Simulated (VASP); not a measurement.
A run of VASP 6.6.1 is set up as follows.

The input POSCAR:

```
BaTiO3
1.0
    2.8959402200      1.6719718600      2.3772984800
   -2.8959402200      1.6719718600      2.3772984800
    0.0000000000     -3.3439437300      2.3772984800
Ba Ti O
1 1 3
Direct
   -0.0031781100     -0.0031781100     -0.0031781100
    0.4833838600      0.4833838600      0.4833838600
    0.5098193700      0.5098193700      0.0193555100
    0.0193555100      0.5098193700      0.5098193700
    0.5098193700      0.0193555100      0.5098193700
```

File INCAR.step1:

```
SYSTEM = BaTiO3
  PREC = Accurate
  ENCUT = 520
  ISMEAR = -1
  SIGMA = 0.02
  LREAL = .FALSE.
  LASPH = .TRUE.
  NELM = 60
  GGA = PE
  ALGO = Normal
  EDIFF = 1E-4
  LWAVE = .TRUE.
  LCHARG = .FALSE.
  KPAR = 2
```

INCAR.step2

```
SYSTEM = BaTiO3
  PREC = Accurate
  ENCUT = 520
  EDIFF = 1E-7
  ISMEAR = -1
  SIGMA = 0.02
  LREAL = .FALSE.
  LASPH = .TRUE.
  NELM = 60
  ALGO = Normal
  ISIF = 2
  LWAVE = .FALSE.
  LCHARG = .FALSE.
  METAGGA = R2SCAN
  LMIXTAU = .TRUE.
  IBRION = 2
  NSW = 50
  EDIFFG = -0.01
  ISTART = 1
  KPAR = 2
```

KPOINTS

```
Automatic mesh
0
G
  8 8 8
  0 0 0
```

Potentials or basis: VASP PAW PBE potentials, release 64 (Ba_sv, Ti_sv, O).

Run with:

```bash
$ cat potpaw_PBE.64/Ba_sv/POTCAR potpaw_PBE.64/Ti_sv/POTCAR potpaw_PBE.64/O/POTCAR > POTCAR
$ cp INCAR.step1 INCAR
$ mpirun -np 2 vasp_std > vasp.out
$ cp INCAR.step2 INCAR
$ mpirun -np 2 vasp_std > vasp.out
```

(1) Estimate the energy gained by relaxing.

(2) Predict the band gap on the k mesh.

Results:

(1) 4.9 meV/atom.

(2) 3.04 eV (least direct gap 3.56 eV).

Caveat: spin-orbit coupling is left out, which moves the levels of the heavy elements.

Run time: the r2SCAN relaxation behind this (5 atoms in its input) took 9.3 min of wall time on 2 MPI ranks of AMD EPYC 9R45 (Zen 5). The host was shared, so the time is rough.
